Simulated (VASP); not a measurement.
Set up this calculation in VASP 6.6.1, as the native input.

```
Task                   : single point
Functional             : PBEsol
Potentials or basis    : VASP PAW PBE potentials, release 64 (Sr_sv)
Cutoff                 : 500 eV
k mesh                 : 10 × 10 × 10
Occupations            : gaussian, width 0.03 eV
Spin                   : no spin polarisation
Dipole correction      : no
Further INCAR settings : ALGO = Normal; EDIFF = 1e-06; NBANDS = 11
```

The structure of Sr lies in POSCAR:

```
Sr
1.0
    0.0000000000      2.9662912500      2.9662912500
    2.9662912500      0.0000000000      2.9662912500
    2.9662912500      2.9662912500      0.0000000000
Sr
1
Direct
    0.0000000000      0.0000000000      0.0000000000
```

This cell differs from its parent crystal: strain -0.025 along x and y, -0.025 along z.

The input as run:

INCAR

```
  ALGO = Normal
  EDIFF = 1E-6
  ENCUT = 500
  GGA = PS
  GGA_COMPAT = F
  ISIF = 2
  ISMEAR = 0
  LASPH = T
  LCHARG = F
  LREAL = F
  LWAVE = F
  NBANDS = 11
  NELM = 120
  PREC = Accurate
  SIGMA = 0.03
```

KPOINTS

```
k-points
0
Gamma
  10 10 10
```

Potentials or basis: VASP PAW PBE potentials, release 64 (Sr_sv).

Command:

```sh
$ cat potpaw_PBE.64/Sr_sv/POTCAR > POTCAR
$ mpirun -np 1 vasp_std > vasp.out
```

Results of the run:

* Pressure: -0.1 GPa
* Band gap on the k mesh: zero (bands 5 and 6 overlap by 0.02 eV)

Caveat: the cell differs from its parent crystal (strain -0.025 along x and y, -0.025 along z); the PAW data sets were made with another functional, which shifts forces and pressure a little.

Wall time 15 s on 1 thread of Intel Xeon 8481C (shared host), peak memory 0.18 GiB.
